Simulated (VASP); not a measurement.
# TiSi2 (P6/mmm) in VASP: single point with PBE

Aim: the single point of TiSi2 with PBE.

All numbers are computed with VASP 6.6.1; they aren't measurements. Logs are shortened: lines on timing, memory, paths and dates and some standing lists are left out, and cuts for length are marked.

### 1 The cell of the first run

It takes space group P6/mmm (No. 191, hexagonal). Conventional cell: a = 4.383 Å, b = 4.383 Å, c = 2.549 Å, α = 90.00°, β = 90.00°, γ = 120.00°. Ti (site symmetry 6/mmm) has 2 Ti at 2.55 Å and 12 Si at 2.83 Å within 3.4 Å. Si (site symmetry -6m2) has 5 Si at 2.53 to 2.55 Å and 6 Ti at 2.83 Å within 3.3 Å.

### 2 Single point, PBE

The input, INCAR:

```
ALGO = Normal
EDIFF = 1E-6
ENCUT = 500
GGA = PE
GGA_COMPAT = F
ISIF = 2
ISMEAR = -1
LASPH = T
LCHARG = F
LREAL = F
LWAVE = F
NBANDS = 17
NELM = 120
PREC = Accurate
SIGMA = 0.05
```

The input, KPOINTS:

```
k-points
0
Gamma
  7 7 10
```

The input, POSCAR:

```
TiSi2
1.0
    4.3825566500      0.0000000000      0.0000000000
   -2.1912783250      3.7954053924      0.0000000000
    0.0000000000      0.0000000000      2.5494637429
Ti Si
1 2
Direct
    0.0000000000      0.0000000000      0.0000000000
    0.3333333333      0.6666666667      0.5000000000
    0.6666666667      0.3333333333      0.5000000000
```

Potentials or basis: VASP PAW PBE potentials, release 64 (Ti_sv, Si).

On the command line:

```
$ cat potpaw_PBE.64/Ti_sv/POTCAR potpaw_PBE.64/Si/POTCAR > POTCAR
$ mpirun -np 1 vasp_std > vasp.out
```

OUTCAR:

```text
EDIFF = 1E-6
   ENCUT = 500
   GGA = PE
   ISIF = 2
   ISMEAR = -1
   LASPH = T
   LREAL = F
   NELM = 120
   PREC = Accurate

 ion  position               nearest neighbor table
   1  0.000  0.000  0.000-   2 2.83   3 2.83   2 2.83   3 2.83   2 2.83   2 2.83   3 2.83   3 2.83
                             3 2.83   3 2.83   2 2.83   2 2.83
   2  0.333  0.667  0.500-   3 2.53   3 2.53   3 2.53   1 2.83   1 2.83   1 2.83   1 2.83   1 2.83
                             1 2.83
   3  0.667  0.333  0.500-   2 2.53   2 2.53   2 2.53   1 2.83   1 2.83   1 2.83   1 2.83   1 2.83
                             1 2.83

  LATTYP: Found a hexagonal cell.
 ALAT       =     4.3825566500
 C/A-ratio  =     0.5817297862

  Lattice vectors:

 A1 = (   4.3825566500,   0.0000000000,   0.0000000000)
 A2 = (  -2.1912783250,   3.7954053924,   0.0000000000)
 A3 = (   0.0000000000,   0.0000000000,   2.5494637429)

Analysis of symmetry for initial positions (statically):
=====================================================================
 Subroutine PRICEL returns:
 Original cell was already a primitive cell.

 Routine SETGRP: Setting up the symmetry group for a
 hexagonal supercell.

 Subroutine GETGRP returns: Found 24 space group operations
 (whereof 24 operations were pure point group operations)
 out of a pool of 24 trial point group operations.

The static configuration has the point symmetry D_6h.

Analysis of symmetry for dynamics (positions and initial velocities):
=====================================================================
 Subroutine PRICEL returns:
 Original cell was already a primitive cell.

 Routine SETGRP: Setting up the symmetry group for a
 hexagonal supercell.

 Subroutine GETGRP returns: Found 24 space group operations
 (whereof 24 operations were pure point group operations)
 out of a pool of 24 trial point group operations.

The dynamic configuration has the point symmetry D_6h.

 Subroutine INISYM returns: Found 24 space group operations
 (whereof 24 operations are pure point group operations),
 and found     1 'primitive' translations

----------------------------------------------------------------------------------------

                                     Primitive cell

  volume of cell :      42.4067

  direct lattice vectors                    reciprocal lattice vectors
     4.382556650  0.000000000  0.000000000     0.228177313  0.131738233  0.000000000
    -2.191278325  3.795405392  0.000000000     0.000000000  0.263476466  0.000000000
     0.000000000  0.000000000  2.549463743     0.000000000  0.000000000  0.392239349

  length of vectors
     4.382556650  4.382556650  2.549463743     0.263476466  0.263476466  0.392239349

  position of ions in fractional coordinates (direct lattice)
     0.000000000  0.000000000  0.000000000
     0.333333333  0.666666667  0.500000000
     0.666666667  0.333333333  0.500000000

  ion indices of the primitive-cell ions
   primitive index   ion index
                 1           1
                 2           2
                 3           3

----------------------------------------------------------------------------------------

 KPOINTS: k-points

Automatic generation of k-mesh.
 Grid dimensions read from file:
 generate k-points for:    7    7   10

 Generating k-lattice:

  Cartesian coordinates                     Fractional coordinates (reciprocal lattice)
     0.032596759  0.018819748  0.000000000     0.142857143  0.000000000  0.000000000
     0.000000000  0.037639495  0.000000000     0.000000000  0.142857143  0.000000000
     0.000000000  0.000000000  0.039223935     0.000000000  0.000000000  0.100000000

  Length of vectors
     0.037639495  0.037639495  0.039223935

  Shift w.r.t. Gamma in fractional coordinates (k-lattice)
     0.000000000  0.000000000  0.000000000

 Subroutine IBZKPT returns following result:
 ===========================================

 Found     48 irreducible k-points:

 Following reciprocal coordinates:
            Coordinates               Weight
  0.000000  0.000000  0.000000      1.000000
  0.142857  0.000000  0.000000      6.000000
  0.285714  0.000000  0.000000      6.000000
  0.428571 -0.000000  0.000000      6.000000
  0.142857  0.142857  0.000000      6.000000
  0.285714  0.142857  0.000000     12.000000
[... 16 lines left out ...]
  0.428571  0.142857  0.200000     12.000000
  0.285714  0.285714  0.200000     12.000000
 [... further k-points ...]
   k-points           NKPTS =     48   k-points in BZ     NKDIM =     48   number of bands    NBANDS=     17
   number of dos      NEDOS =    301   number of ions     NIONS =      3
   total plane-waves  NPLWV =  20480
   dimension x,y,z NGX =    32 NGY =   32 NGZ =   20
   dimension x,y,z NGXF=    64 NGYF=   64 NGZF=   40
   ions per type =               1   2
   NGX,Y,Z   is equivalent  to a cutoff of  12.14, 12.14, 13.04 a.u.
   NGXF,Y,Z  is equivalent  to a cutoff of  24.28, 24.28, 26.08 a.u.
 SYSTEM =  unknown system
   PREC   = accura    normal or accurate (medium, high low for compatibility)
   ISTART =      0    job   : 0-new  1-cont  2-samecut
   ICHARG =      2    charge: 1-file 2-atom 10-const
   ISPIN  =      1    spin polarized calculation?
   LNONCOLLINEAR =      F non collinear calculations
   LSORBIT =      F    spin-orbit coupling
   LASPH  =      T    aspherical Exc in radial PAW
   ENCUT  =  500.0 eV  36.75 Ry    6.06 a.u.   7.99  7.99  4.65*2*pi/ulx,y,z
   NELM   =    120;   NELMIN=  2; NELMDL= -5     # of ELM steps
   EDIFF  = 0.1E-05   stopping-criterion for ELM
   LREAL  =      F    real-space projection
   EDIFFG = 0.1E-04   stopping-criterion for IOM
   NSW    =      0    number of steps for IOM
   IBRION =     -1    ionic relax: 0-MD 1-quasi-New 2-CG
   NFREE  =      0    steps in history (QN), initial steepest desc. (CG)
   ISIF   =      2    stress and relaxation
   ISYM   =      2    0-nonsym 1-usesym 2-fastsym
   POTIM  = 0.5000    time-step for ionic-motion
   TEBEG  =    0.0;   TEEND  =   0.0 temperature during run
   PSTRESS=    0.0 pullay stress
   NELECT =      20.0000    total number of electrons
   NUPDOWN=      -1.0000    fix difference up-down
   EMIN   =  10.00;   EMAX   =-10.00  energy-range for DOS
   EFERMI =   0.00;   METHOD = LEGACY
   ISMEAR =    -1;   SIGMA  =   0.05  broadening in eV -4-tet -1-fermi 0-gaus
   EFERMI_NEDOS =   21; number of points for ismear=-14 and -15
   IALGO  =     38    algorithm
   IMIX   =      4    mixing-type and parameters
     AMIX     =   0.40;   BMIX     =  1.00
     AMIX_MAG =   1.60;   BMIX_MAG =  1.00
  volume/ion in A,a.u.               =      14.14        95.39
  Fermi-wavevector in a.u.,A,eV,Ry     =   1.274305  2.408087 22.093857  1.623853
  Thomas-Fermi vector in A             =   2.407080
   LORBIT       =      0    0 simple, 1 ext, 2 COOP (PROOUT), +10 PAW based schemes
   GGA     = PE    functional components
   LHFCALC =     F    Hartree Fock is set to
   AEXX    =    0.0000 exact exchange contribution
   IVDW    =     0    specifies the selected vdW correction
   LEPSILON=     F    determine dielectric tensor
   LRPA    =     F    only Hartree local field effects (RPA)
 non-spin polarized calculation
  energy-cutoff  :      500.00
  volume of cell :       42.41
 maximum number of plane-waves:      1092
 NGX is ok and might be reduce to    32

 number of electron      20.0000001 magnetization

 Free energy of the ion-electron system (eV)
  ---------------------------------------------------
  ext. energy  EPLUGINS =         0.00000000
  ---------------------------------------------------
  free energy    TOTEN  =       -19.41937707 eV

  energy without entropy =      -19.40304296  energy(sigma->0) =      -19.41121002

 E-fermi :  10.5821     XC(G=0): -11.6762

 val. band max:       10.5691203324   @ k =   0.4286  -0.0000   0.4000
 cond. band min:      10.5905264537   @ k =   0.2857   0.0000   0.1000
 fundamental gap:      0.0214061213
 Fermi energy:        10.5820662549

 k-point     1 :       0.0000    0.0000    0.0000
  band No.  band energies     occupation
      1     -46.1408      2.00000
      2     -22.4549      2.00000
      3     -22.4549      2.00000
      4     -21.7969      2.00000
      5      -2.6156      2.00000
      6       5.3303      2.00000
[... 9 lines left out ...]
     16      16.2607      0.00000
     17      17.8570      0.00000

 k-point     2 :       0.1429    0.0000    0.0000
  band No.  band energies     occupation
      1     -46.1407      2.00000
      2     -22.4576      2.00000
      3     -22.4555      2.00000
      4     -21.7968      2.00000
      5      -2.4141      2.00000
      6       3.5591      2.00000
[... 9 lines left out ...]
     16      16.8061      0.00000
     17      18.1089      0.00000

 k-point     3 :       0.2857    0.0000    0.0000
  band No.  band energies     occupation
      1     -46.1405      2.00000
      2     -22.4637      2.00000
      3     -22.4569      2.00000
      4     -21.7967      2.00000
      5      -1.8353      2.00000
      6       1.9590      2.00000
[... 9 lines left out ...]
     16      17.7434      0.00000
     17      18.7742      0.00000

 k-point     4 :       0.4286   -0.0000    0.0000
  band No.  band energies     occupation
      1     -46.1404      2.00000
      2     -22.4686      2.00000
      3     -22.4580      2.00000
      4     -21.7966      2.00000
      5      -1.0088      2.00000
      6       0.6458      2.00000
[... 9 lines left out ...]
     16      16.8580      0.00000
     17      18.5661      0.00000
[... 343 lines left out ...]
      1     -46.0811      2.00000
      2     -22.4143      2.00000
      3     -22.4081      2.00000
      4     -22.1900      2.00000
      5      -0.4690      2.00000
      6       1.9859      2.00000
[... 9 lines left out ...]
     16      15.1447      0.00000
     17      17.3281      0.00000

 k-point    23 :       0.4286    0.1429    0.2000
  band No.  band energies     occupation
      1     -46.0811      2.00000
      2     -22.4160      2.00000
      3     -22.4089      2.00000
      4     -22.1897      2.00000
      5       0.1436      2.00000
      6       1.1808      2.00000
[... 9 lines left out ...]
     16      15.7850      0.00000
     17      15.9848      0.00000

 k-point    24 :       0.2857    0.2857    0.2000
  band No.  band energies     occupation
      1     -46.0810      2.00000
      2     -22.4143      2.00000
      3     -22.4112      2.00000
      4     -22.1897      2.00000
      5       0.2568      2.00000
      6       1.1774      2.00000
[... 9 lines left out ...]
     16      14.8308      0.00000
     17      15.9699      0.00000

 [... further k-points ...]
[... 5 lines left out ...]
  --------------------------------------------------------------------------------------
  -------------------------------------------------------------------------------------
  Total       -0.0252460     -0.0252460     -0.0226533      0.0000000     -0.0000000      0.0000000
  in kB       -0.9538245     -0.9538245     -0.8558710      0.0000000     -0.0000000      0.0000000
  external PRESSURE =      -0.9211733 kB  Pullay stress =       0.0000000 kB

 VOLUME and BASIS-vectors are now :
 -----------------------------------------------------------------------------
  energy-cutoff  :      500.00
  volume of cell :       42.41
      direct lattice vectors                 reciprocal lattice vectors
     4.382556650  0.000000000  0.000000000     0.228177313  0.131738233  0.000000000
    -2.191278325  3.795405392  0.000000000     0.000000000  0.263476466  0.000000000
     0.000000000  0.000000000  2.549463743     0.000000000  0.000000000  0.392239349

 POSITION                                       TOTAL-FORCE (eV/Angst)
 -----------------------------------------------------------------------------------
      0.00000      0.00000      0.00000        -0.000000      0.000000     -0.000000
     -0.00000      2.53027      1.27473         0.000000      0.000000      0.000000
      2.19128      1.26514      1.27473        -0.000000      0.000000     -0.000000
 -----------------------------------------------------------------------------------
    total drift:                                0.000000     -0.000000      0.000000

  FREE ENERGIE OF THE ION-ELECTRON SYSTEM (eV)
  ---------------------------------------------------
  free  energy   TOTEN  =       -19.4193770742 eV

  energy  without entropy=      -19.4030429623  energy(sigma->0) =      -19.41121002
```

Run time: 19 s. Hardware: 1 thread of Intel Xeon 8481C, shared host; peak memory 0.17 GiB.

Results:

```yaml
Free_energy: -19.4194 eV
Pressure: -0.1 GPa
Band_gap_on_the_k_mesh: zero (bands 10 and 11 overlap by 2.66 eV)
```

The gap in the log of VASP goes by the Fermi energy; the results here count the filled bands.